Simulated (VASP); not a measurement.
BeS: single point with PBE

The system is BeS.

```xyz
2
Lattice="0.0000 2.3991 2.3991 2.3991 0.0000 2.3991 2.3991 2.3991 0.0000" Properties=species:S:1:pos:R:3 pbc="T T T"
Be    0.0000    0.0000    0.0000
S     3.5987    3.5987    3.5987
```

This cell differs from its parent crystal: strained.

```json
{"Program": "VASP 6.6.1", "Task": "single point", "Functional": "PBE", "Potentials or basis": "VASP PAW PBE potentials, release 64 (Be, S)", "Cutoff": "600 eV", "k mesh": "8 × 8 × 8", "Occupations": "gaussian, width 0.02 eV", "Spin": "no spin polarisation"}
```

* Pressure: 5.0 GPa
* Band gap on the k mesh: 3.04 eV (least direct gap 5.65 eV)

Levels at points of the mesh, in eV from the valence-band top:
| k point | band 1 | band 2 | band 3 | band 4 | band 5 | band 6 | band 7 | band 8 |
| --- | --- | --- | --- | --- | --- | --- | --- | --- |
| (0.00, 0.00, 0.00) | -13.91 | 0.00 | 0.00 | 0.00 | 5.65 | 5.65 | 5.65 | 6.16 |
| (0.50, 0.00, 0.00) | -12.21 | -6.00 | -1.08 | -1.08 | 5.60 | 6.55 | 6.55 | 11.36 |
| (0.50, 0.50, 0.00) | -11.64 | -5.19 | -2.75 | -2.75 | 3.04 | 4.89 | 13.04 | 13.04 |

Run time: 11 s on 1 thread of Intel(R) Xeon(R) Platinum 8375C CPU @ 2.90GHz (Ice Lake), with other jobs on the host, peak memory 0.15 GiB.

Caveat: the cell differs from its parent crystal (strained); the cell stands under pressure. A k mesh can miss the band edges.
